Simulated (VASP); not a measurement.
# BaTiO3 (P4mm) in VASP: single point with PBE

Aim: the single point of BaTiO3 with PBE.

All numbers are computed with VASP 6.6.1; they aren't measurements. Logs are shortened: lines on timing, memory, paths and dates and some standing lists are left out, and cuts for length are marked.

## 1. The cell of the first run

The structure is tetragonal, space group P4mm (No. 99). Conventional cell: a = 3.972 Å, b = 3.972 Å, c = 4.113 Å, α = 90.00°, β = 90.00°, γ = 90.00°. Within 3.7 Å of Ba (site symmetry 4mm) lie 12 O at 2.79 to 2.93 Å and 8 Ti at 3.44 to 3.53 Å. Ti (site symmetry 4mm) has 6 O at 1.82 to 2.29 Å within 2.4 Å. Within 2.6 Å of O (site symmetry 2mm) lie 2 Ti at 1.99 Å. Within 2.4 Å of O (site symmetry 4mm) lie 2 Ti at 1.82 to 2.29 Å.

## 2. Single point, PBE

File INCAR:

```
ALGO = Normal
EDIFF = 1E-6
ENCUT = 1340
GGA = PE
GGA_COMPAT = F
ISIF = 2
ISMEAR = -1
LASPH = T
LCHARG = F
LREAL = F
LWAVE = F
NBANDS = 28
NELM = 120
PREC = Accurate
SIGMA = 0.02
```

File KPOINTS:

```
k-points
0
Gamma
  6 6 6
```

File POSCAR:

```
BaTiO3
1.0
    3.9720350377      0.0000000000      0.0000000000
    0.0000000000      3.9720350377      0.0000000000
    0.0000000000      0.0000000000      4.1130046808
Ba Ti O
1 1 3
Direct
    0.5000000000      0.5000000000      0.5850405720
    0.0000000000      0.0000000000      0.1031610780
    0.0000000000      0.5000000000      0.0629129854
    0.5000000000      0.0000000000      0.0629129854
    0.0000000000      0.0000000000      0.5459693693
```

Potentials or basis: VASP PAW PBE potentials, release 64 (Ba_sv, Ti_sv, O_h).

Started as:

```sh
$ cat potpaw_PBE.64/Ba_sv/POTCAR potpaw_PBE.64/Ti_sv/POTCAR potpaw_PBE.64/O_h/POTCAR > POTCAR
$ mpirun -np 1 vasp_std > vasp.out
```

OUTCAR:

```text
EDIFF = 1E-6
   ENCUT = 1340
   GGA = PE
   ISIF = 2
   ISMEAR = -1
   LASPH = T
   LREAL = F
   NELM = 120
   PREC = Accurate

 ion  position               nearest neighbor table
   1  0.500  0.500  0.585-   3 2.79   4 2.79   4 2.79   3 2.79   5 2.81   5 2.81   5 2.81   5 2.81
                             3 2.93   4 2.93   3 2.93   4 2.93   2 3.44   2 3.44   2 3.44   2 3.44
   2  0.000  0.000  0.103-   5 1.82   4 1.99   3 1.99   3 1.99   4 1.99   1 3.44   1 3.44   1 3.44
                             1 3.44   1 3.53   1 3.53   1 3.53   1 3.53
   3  0.000  0.500  0.063-   2 1.99   2 1.99   1 2.79   1 2.79   1 2.93   1 2.93
   4  0.500  0.000  0.063-   2 1.99   2 1.99   1 2.79   1 2.79   1 2.93   1 2.93
   5  0.000  0.000  0.546-   2 1.82   1 2.81   1 2.81   1 2.81   1 2.81

  LATTYP: Found a simple tetragonal cell.
 ALAT       =     3.9720350377
 C/A-ratio  =     1.0354905336

  Lattice vectors:

 A1 = (   3.9720350377,   0.0000000000,   0.0000000000)
 A2 = (   0.0000000000,   3.9720350377,   0.0000000000)
 A3 = (   0.0000000000,   0.0000000000,   4.1130046808)

Analysis of symmetry for initial positions (statically):
=====================================================================
 Subroutine PRICEL returns:
 Original cell was already a primitive cell.

 Routine SETGRP: Setting up the symmetry group for a
 simple tetragonal supercell.

 Subroutine GETGRP returns: Found  8 space group operations
 (whereof  8 operations were pure point group operations)
 out of a pool of 16 trial point group operations.

The static configuration has the point symmetry C_4v.

Analysis of symmetry for dynamics (positions and initial velocities):
=====================================================================
 Subroutine PRICEL returns:
 Original cell was already a primitive cell.

 Routine SETGRP: Setting up the symmetry group for a
 simple tetragonal supercell.

 Subroutine GETGRP returns: Found  8 space group operations
 (whereof  8 operations were pure point group operations)
 out of a pool of 16 trial point group operations.

The dynamic configuration has the point symmetry C_4v.

 Subroutine INISYM returns: Found  8 space group operations
 (whereof  8 operations are pure point group operations),
 and found     1 'primitive' translations

----------------------------------------------------------------------------------------

                                     Primitive cell

[... 97 lines left out ...]
   LREAL  =      F    real-space projection
   EDIFFG = 0.1E-04   stopping-criterion for IOM
   NSW    =      0    number of steps for IOM
   IBRION =     -1    ionic relax: 0-MD 1-quasi-New 2-CG
   NFREE  =      0    steps in history (QN), initial steepest desc. (CG)
   ISIF   =      2    stress and relaxation
   ISYM   =      2    0-nonsym 1-usesym 2-fastsym
   POTIM  = 0.5000    time-step for ionic-motion
   TEBEG  =    0.0;   TEEND  =   0.0 temperature during run
   PSTRESS=    0.0 pullay stress
   NELECT =      40.0000    total number of electrons
   NUPDOWN=      -1.0000    fix difference up-down
   EMIN   =  10.00;   EMAX   =-10.00  energy-range for DOS
   EFERMI =   0.00;   METHOD = LEGACY
   ISMEAR =    -1;   SIGMA  =   0.02  broadening in eV -4-tet -1-fermi 0-gaus
   EFERMI_NEDOS =   21; number of points for ismear=-14 and -15
   IALGO  =     38    algorithm
   IMIX   =      4    mixing-type and parameters
     AMIX     =   0.40;   BMIX     =  1.00
     AMIX_MAG =   1.60;   BMIX_MAG =  1.00
  volume/ion in A,a.u.               =      12.98        87.58
  Fermi-wavevector in a.u.,A,eV,Ry     =   1.393263  2.632885 26.411375  1.941181
  Thomas-Fermi vector in A             =   2.516926
   LORBIT       =      0    0 simple, 1 ext, 2 COOP (PROOUT), +10 PAW based schemes
   GGA     = PE    functional components
   LHFCALC =     F    Hartree Fock is set to
   AEXX    =    0.0000 exact exchange contribution
   IVDW    =     0    specifies the selected vdW correction
   LEPSILON=     F    determine dielectric tensor
   LRPA    =     F    only Hartree local field effects (RPA)
 non-spin polarized calculation
  energy-cutoff  :     1340.00
  volume of cell :       64.89
 maximum number of plane-waves:      7265
 NGX is ok and might be reduce to    48

 number of electron      40.0000002 magnetization

 Free energy of the ion-electron system (eV)
  ---------------------------------------------------
  ext. energy  EPLUGINS =         0.00000000
  ---------------------------------------------------
  free energy    TOTEN  =       -40.03839840 eV

  energy without entropy =      -40.03839840  energy(sigma->0) =      -40.03839840

 E-fermi :   4.7961     XC(G=0): -11.1819

 val. band max:        4.2510446876   @ k =   0.5000   0.5000   0.5000
 cond. band min:       6.0658472686   @ k =   0.0000   0.0000   0.0000
 fundamental gap:      1.8148025810
 Fermi energy:         4.7960866567

 k-point     1 :       0.0000    0.0000    0.0000
  band No.  band energies     occupation
      1     -52.3185      2.00000
      2     -28.6352      2.00000
      3     -28.5278      2.00000
      4     -28.5278      2.00000
      5     -20.7903      2.00000
      6     -12.7651      2.00000
[... 733 lines left out ...]
     27      12.1535      0.00000
     28      13.4541      0.00000

 [... further k-points ...]

------------------------ aborting loop because EDIFF is reached ----------------------------------------

  FORCE on cell =-STRESS in cart. coord.  units (eV):
  Direction    XX          YY          ZZ          XY          YZ          ZX
  --------------------------------------------------------------------------------------
  -------------------------------------------------------------------------------------
  Total        1.8958416      1.8958416      1.9317512      0.0000000     -0.0000000      0.0000000
  in kB       46.8087757     46.8087757     47.6953937      0.0000000     -0.0000000      0.0000000
  external PRESSURE =      47.1043150 kB  Pullay stress =       0.0000000 kB

 VOLUME and BASIS-vectors are now :
 -----------------------------------------------------------------------------
  energy-cutoff  :     1340.00
  volume of cell :       64.89
      direct lattice vectors                 reciprocal lattice vectors
     3.972035038  0.000000000  0.000000000     0.251760116  0.000000000  0.000000000
     0.000000000  3.972035038  0.000000000     0.000000000  0.251760116  0.000000000
     0.000000000  0.000000000  4.113004681     0.000000000  0.000000000  0.243131257

 POSITION                                       TOTAL-FORCE (eV/Angst)
 -----------------------------------------------------------------------------------
      1.98602      1.98602      2.40627         0.000000     -0.000000     -0.021525
      0.00000      0.00000      0.42430         0.000000      0.000000     -0.096634
      0.00000      1.98602      0.25876         0.000000      0.000000     -0.025254
      1.98602      0.00000      0.25876         0.000000     -0.000000     -0.025254
      0.00000      0.00000      2.24557         0.000000     -0.000000      0.168667
 -----------------------------------------------------------------------------------
    total drift:                                0.000000      0.000000     -0.000644

  FREE ENERGIE OF THE ION-ELECTRON SYSTEM (eV)
  ---------------------------------------------------
  free  energy   TOTEN  =       -40.0383983972 eV

  energy  without entropy=      -40.0383983972  energy(sigma->0) =      -40.03839840
```

OSZICAR:

```text
N       E                     dE             d eps       ncg     rms          rms(c)
DAV:   1     0.660027365848E+03    0.66003E+03   -0.33552E+04  2240   0.303E+03
DAV:   2     0.760156466182E+02   -0.58401E+03   -0.55674E+03  2316   0.632E+02
DAV:   3    -0.425751952370E+02   -0.11859E+03   -0.11231E+03  3464   0.214E+02
DAV:   4    -0.503403279028E+02   -0.77651E+01   -0.77289E+01  2848   0.545E+01
DAV:   5    -0.506602335367E+02   -0.31991E+00   -0.31961E+00  3588   0.105E+01    0.239E+01
DAV:   6    -0.401701544462E+02    0.10490E+02   -0.55013E+01  3396   0.676E+01    0.101E+01
DAV:   7    -0.401997182012E+02   -0.29564E-01   -0.11023E+01  3128   0.241E+01    0.719E+00
DAV:   8    -0.400359849372E+02    0.16373E+00   -0.69619E-01  2720   0.735E+00    0.387E+00
DAV:   9    -0.400611282607E+02   -0.25143E-01   -0.38468E-01  3360   0.578E+00    0.154E+00
DAV:  10    -0.400441141252E+02    0.17014E-01   -0.11448E-01  2976   0.336E+00    0.684E-01
DAV:  11    -0.400393926922E+02    0.47214E-02   -0.14026E-02  3052   0.116E+00    0.365E-01
DAV:  12    -0.400383860424E+02    0.10066E-02   -0.61137E-03  2700   0.489E-01    0.457E-02
DAV:  13    -0.400383896892E+02   -0.36468E-05   -0.29536E-04  2652   0.149E-01    0.260E-02
DAV:  14    -0.400383973723E+02   -0.76831E-05   -0.61523E-05  3008   0.692E-02    0.164E-02
DAV:  15    -0.400383986343E+02   -0.12620E-05   -0.29478E-05  3240   0.550E-02    0.972E-03
DAV:  16    -0.400383983972E+02    0.23707E-06   -0.59351E-06  2552   0.226E-02
   1 F= -.40038398E+02 E0= -.40038398E+02  d E =-.152915E-13
```

stdout:

```text
POSCAR found type information on POSCAR BaTiO
 POSCAR found :  3 types and       5 ions
 scaLAPACK will be used
 LDA part: xc-table for (Slater+PW92), standard interpolation
 POSCAR, INCAR and KPOINTS ok, starting setup
 FFT: planning ... GRIDC
 FFT: planning ... GRID_SOFT
 FFT: planning ... GRID
 WAVECAR not read
 entering main loop
```

Run time: 3.7 min. Hardware: 1 thread of Intel Xeon Platinum 8488C (Sapphire Rapids), shared host; peak memory 0.54 GiB.

What came out:

* Free energy: -40.0384 eV
* Pressure: 4.7 GPa
* Largest force: 0.169 eV/Å
* Band gap on the k mesh: 1.81 eV (least direct gap 2.31 eV)

Forces in eV/Å, atoms in the order of the input:
```
Ba   0.000  0.000 -0.022
Ti   0.000  0.000 -0.097
O    0.000  0.000 -0.025
O    0.000  0.000 -0.025
O    0.000  0.000  0.169
```

Levels at points of the mesh, in eV from the valence-band top:
```
           k point  band 17  band 18  band 19  band 20  band 21  band 22  band 23  band 24
(0.00, 0.00, 0.00)    -1.28    -0.71    -0.49    -0.49     1.81     2.32     2.32     4.10
(0.50, 0.00, 0.00)    -1.95    -1.72    -1.38    -1.17     2.42     3.52     3.61     4.16
(0.50, 0.50, 0.00)    -1.94    -1.11    -1.11    -0.07     3.64     3.64     3.99     4.41
(0.00, 0.00, 0.50)    -2.04    -2.02    -0.73    -0.73     1.96     3.53     3.53     4.09
(0.50, 0.00, 0.50)    -1.80    -1.08    -1.02    -0.41     3.55     3.56     3.86     4.91
(0.50, 0.50, 0.50)    -2.57    -0.33    -0.33     0.00     4.12     4.12     4.19     6.23
```

Caveat: the cell stands under pressure; spin-orbit coupling is left out, which moves the levels of the heavy elements. A k mesh can miss the band edges.
